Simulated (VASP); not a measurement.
## RaAlGe: single point with PBEsol

RaAlGe:

```xyz
3
Lattice="4.3630 0.0000 0.0000 -2.1815 3.7784 0.0000 0.0000 0.0000 5.3296" Properties=species:S:1:pos:R:3 pbc="T T T"
Al    2.1815    1.2595    2.6648
Ra    0.0000    0.0000    0.0000
Ge    0.0000    2.5190    2.6648
```

* Program: VASP 6.6.1
* Task: single point
* Functional: PBEsol
* Potentials or basis: VASP PAW PBE potentials, release 64 (Al, Ra_sv, Ge_d)
* Cutoff: 520 eV
* k mesh: 8 × 8 × 6
* Occupations: gaussian, width 0.05 eV
* Spin: no spin polarisation
* Dipole correction: no
* k mesh for the DOS: 12 × 12 × 9
* Occupations for the DOS: tetrahedron
* Further INCAR settings: ALGO = Normal; EDIFF = 1e-07; NBANDS = 20

```json
{"Valence electrons inside the program's atomic spheres": "Al 0.79; Ra 7.49; Ge 12.38"}
```

Levels at points of the mesh, in eV from the Fermi level:
```tsv
k point	band 10	band 11	band 12	band 13	band 14	band 15	band 16	band 17	band 18	band 19
(0.00, 0.00, 0.00)	-9.90	-1.31	-1.11	-1.11	-0.95	0.20	2.72	2.72	4.14	4.16
(0.50, 0.00, 0.00)	-8.28	-5.65	-1.86	-1.83	-0.53	1.14	1.89	3.10	4.00	6.20
```

It took 2.4 min on 1 thread of Intel(R) Xeon(R) Platinum 8488C (Sapphire Rapids) (shared host), peak memory 0.35 GiB.

Caveat: spin-orbit coupling is left out, which moves the levels of the heavy elements.
